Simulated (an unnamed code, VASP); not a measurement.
## P in VASP and in the unnamed code

The input INCAR:

```
  ALGO = Normal
  DIPOL = 0.5 0.5 0.348
  EDIFF = 1E-6
  ENCUT = 520
  GGA = CA
  IDIPOL = 3
  ISIF = 2
  ISMEAR = 0
  LASPH = T
  LCHARG = F
  LDIPOL = T
  LREAL = F
  LWAVE = F
  NBANDS = 12
  NELM = 80
  PREC = Accurate
  SIGMA = 0.01
```

The input KPOINTS:

```
k-points
0
Gamma
  12 12 1
```

POSCAR

```
P
1.0
    3.2728107451      0.0000000000      0.0000000000
   -1.6364053726      2.8343372471      0.0000000000
    0.0000000000      0.0000000000     26.1518814016
P
2
Direct
    0.3333333333      0.6666666667      0.3241110472
    0.6666666667      0.3333333333      0.3709036029
```

Input for the unnamed code:

```yaml
crystal:
  lattice:
    - [3.2728107451, 0.0, 0.0]
    - [-1.6364053726, 2.8343372471, 0.0]
    - [0.0, 0.0, 26.1518814016]
  atoms:
    - { symbol: P, position: [0.3333333333, 0.6666666667, 0.3241110472] }
    - { symbol: P, position: [0.6666666667, 0.3333333333, 0.3709036029] }
  periodic: [true, true, false]
kpoints:
  mp_grid: { grid: [12, 12, 1] }
  band_path:
    path:
      - [0.0, 0.0, 0.0]
      - [0.5, 0.0, 0.0]
      - [0.3333333333, 0.3333333333, 0.0]
      - [0.15625, 0.161458, 0.0]
      - [0.0, 0.359375, 0.0]
      - [0.3, 0.0, 0.0]
    npoints: 1
hamiltonian:
  xc: lda
scf:
  occupations: { method: fixed }
  n_extra_bands: 4
output:
  forces: true
  stress: true
  eigenvalues: true
```

Alike in both runs: task single point; functional LDA; k mesh 12 × 12 × 1; no spin polarisation.

|  | VASP | unnamed code |
| --- | --- | --- |
| version | VASP 6.6.1 | unnamed code |
| potentials or method | VASP PAW LDA potentials, release 64 (P) | plane waves, PAW |
| plane-wave cutoff (eV) | 520 | 420 |
| occupations | gaussian, width 0.01 eV | fixed |
| valence electrons in the cell | 10 | 10 |

The unnamed code gave:

```
gap on the k mesh at the Fermi level (eV) : 1.75
rms of the force components (eV/Å)        : 0.035
```

Q: Estimate VASP's values.

A: gap on the k mesh at the Fermi level (eV): 1.79; rms of the force components (eV/Å): 0.010.

LDA's correlation is that of Perdew and Zunger in VASP and of Perdew and Wang (1992) in the unnamed code. Atom by atom the forces differ by 0.045 eV/Å (rms over components).

Run times:

- unnamed code: 1.5 s of wall time on 2 threads of an AMD EPYC 7R13 (Zen 3), started by `dft run input.yaml --threads 2 --pin off --max-ram 20275MiB --backend cpu --events-out ev --progress --plain --runs-dir out`.

Each time is that of a single run on a host shared with other jobs, which can slow it. A time includes anything else that the run computed. The unnamed code was a development build.
